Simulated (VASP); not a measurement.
Input of a VASP 6.6.1 run:

File INCAR:

```
ALGO = Normal
EDIFF = 1E-6
ENCUT = 500
GGA = CA
GGA_COMPAT = F
ISIF = 2
ISMEAR = -1
LASPH = T
LCHARG = F
LREAL = F
LWAVE = F
NBANDS = 30
NELM = 120
PREC = Accurate
SIGMA = 0.0022
```

Contents of KPOINTS:

```
k-points
0
Gamma
  2 2 2
```

Contents of POSCAR:

```
CsPbCl3
1.0
    5.6798447700      0.0000000000      0.0000000000
    0.0000000000      5.6798447700      0.0000000000
    0.0000000000      0.0000000000      5.6798447700
Cs Pb Cl
1 1 3
Direct
    0.0000000000      0.0000000000      0.0000000000
    0.5000000000      0.5000000000      0.5000000000
    0.0000000000      0.5000000000      0.5000000000
    0.5000000000      0.0000000000      0.5000000000
    0.5000000000      0.5000000000      0.0000000000
```

Potentials or basis: VASP PAW LDA potentials, release 64 (Cs_sv, Pb_d, Cl).

Command:

```sh
$ cat potpaw_LDA.64/Cs_sv/POTCAR potpaw_LDA.64/Pb_d/POTCAR potpaw_LDA.64/Cl/POTCAR > POTCAR
$ mpirun -np 1 vasp_std > vasp.out
```

Problem. What does it give for the band gap on the k mesh?

Solution. 1.79 eV.

Problem. Predict the pressure.

Solution. -0.9 GPa.

Caveat: the k points lie up to 0.55 Å⁻¹ apart; spin-orbit coupling is left out, which moves the levels of the heavy elements. A k mesh can miss the band edges.

Cost: the LDA single point behind this (5 atoms in its input) took 23 s on one MPI rank of Intel Xeon Platinum 8375C (Ice Lake). The host was shared, so the time is rough.
